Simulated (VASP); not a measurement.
Input of a VASP 6.6.1 run:

File INCAR:

```
SYSTEM = SnS
PREC = Accurate ; ENCUT = 500
EDIFF = 1E-6 ; ISMEAR = -1
SIGMA = 0.05 ; LREAL = .FALSE.
LASPH = .TRUE. ; NELM = 120
ALGO = Normal ; ISIF = 2
LWAVE = .FALSE. ; LCHARG = .FALSE.
GGA = B5 ; ALDAX = 1.0
AGGAX = 1.0 ; AGGAC = 1.0
ALDAC = 0.0 ; IVDW = 12
VDW_S6 = 1.0 ; VDW_S8 = 2.6996
VDW_A1 = 0.4298 ; VDW_A2 = 4.2359
NBANDS = 50 ; GGA_COMPAT = .FALSE.
```

KPOINTS

```
regular mesh
0
G
  3 7 6
  0 0 0
```

File POSCAR:

```
SnS
1.0
   11.3090827609      0.0000000000      0.0000000000
    0.0000000000      4.0248350887      0.0000000000
    0.0000000000      0.0000000000      4.3427911853
Sn S
4 4
Direct
    0.8807981319      0.7500000000      0.8741213925
    0.6192018681      0.2500000000      0.3741213925
    0.3807981319      0.7500000000      0.6258786075
    0.1192018681      0.2500000000      0.1258786075
    0.1480911215      0.7500000000      0.5295732545
    0.3519088785      0.2500000000      0.0295732545
    0.6480911215      0.7500000000      0.9704267455
    0.8519088785      0.2500000000      0.4704267455
```

Potentials or basis: VASP PAW PBE potentials, release 64 (Sn_d, S).

Command:

```console
$ cat potpaw_PBE.64/Sn_d/POTCAR potpaw_PBE.64/S/POTCAR > POTCAR
$ mpirun -np 1 vasp_std > vasp.out
```

**Question.** Estimate the band gap on the k mesh.

**Answer.** 1.13 eV (least direct gap 1.27 eV).

**Question.** Estimate the pressure.

**Answer.** 0.0 GPa.

Forces on the atoms (eV/Å):
```
Sn   0.014  0.000  0.013
Sn  -0.014  0.000  0.013
Sn   0.014  0.000 -0.013
Sn  -0.014  0.000 -0.013
S   -0.001  0.000  0.013
S    0.001  0.000  0.013
S   -0.001  0.000 -0.013
S    0.001  0.000 -0.013
```

Caveat: the PAW data sets were made with another functional, which shifts forces and pressure a little; spin-orbit coupling is left out, which moves the levels of the heavy elements.

**The experiment to reproduce.**

“Linear dichroism of the optical properties of SnS and SnSe van der Waals crystals”, 2024, arxiv:2409.17412 reports, for a bulk crystal of SnS at 20 K: band gap 1.16 eV (indirect).

Against the measured gap of SnS, 1.16 eV (indirect; 20 K; “Linear dichroism of the optical properties of SnS and SnSe van der Waals crystals”, 2024, arxiv:2409.17412), the calculated 1.13 eV is off by -0.03 eV. 2 values of this kind are on record (1.09 to 1.16 eV); this one was drawn at random. Spin-orbit coupling on Sn is left out. The value is that of BLYP+D3(BJ) on a finite k mesh, which can miss the band edges, without temperature or zero-point motion. Semilocal functionals fall short of measured gaps as a rule.

The BLYP+D3(BJ) single point behind this (8 atoms in its input) took 5.6 min of wall time on one MPI rank of virtual AMD Turin. The host was shared with other jobs, which can slow a run.
